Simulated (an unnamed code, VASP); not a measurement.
## Cd: VASP beside the unnamed code

```xyz
1
Lattice="-1.7843 1.7843 1.7843 1.7843 -1.7843 1.7843 1.7843 1.7843 -1.7843" Properties=species:S:1:pos:R:3 pbc="T T T"
Cd    0.0000    0.0000    0.0000
```

Alike in both runs: functional r2SCAN; k mesh 6 × 6 × 6; occupations fermi-dirac, width 0.05 eV; no spin polarisation.

|  | VASP | unnamed code |
| --- | --- | --- |
| version | VASP 6.6.1 | unnamed code |
| potentials or method | VASP PAW PBE potentials, release 64 (Cd) | unnamed-code PAW |
| plane-wave cutoff (eV) | 520 | 500 |
| valence electrons in the cell | 12 | 20 |
| task | single point | projected density of states |

The unnamed code gave:

- gap on the k mesh at the Fermi level (eV): none
- pressure (GPa): -0.8

Problem. Estimate VASP's values.

Solution. gap on the k mesh at the Fermi level (eV): none; pressure (GPa): -0.6.

VASP's potentials were made for PBE, not for r2SCAN. A gap of «none» marks a metal or a gap that the smearing closes. VASP's potentials hold 12 valence electrons a cell and the unnamed code's 20, so a difference there can come from the potentials and not from the codes.

The k mesh is coarse, so the values compare programs but aren't converged.

Cost of the runs:

|  | VASP | unnamed code |
| --- | --- | --- |
| wall time | not given | 0.95 s |
| run on | 1 core | 2 threads |
| processor | Intel Xeon Platinum 8488C (Sapphire Rapids) | Arm Neoverse V2 |
| launch command | `mpirun -np 1 vasp_std > vasp.out` | `dft run input.yaml --threads 2 --pin off --max-ram 5632MiB --backend cpu --events-out ev --progress --plain --runs-dir out` |

Each time is that of a single run on a host shared with other jobs, which can slow it. A run may also have computed things that aren't shown. The unnamed code was a development build.
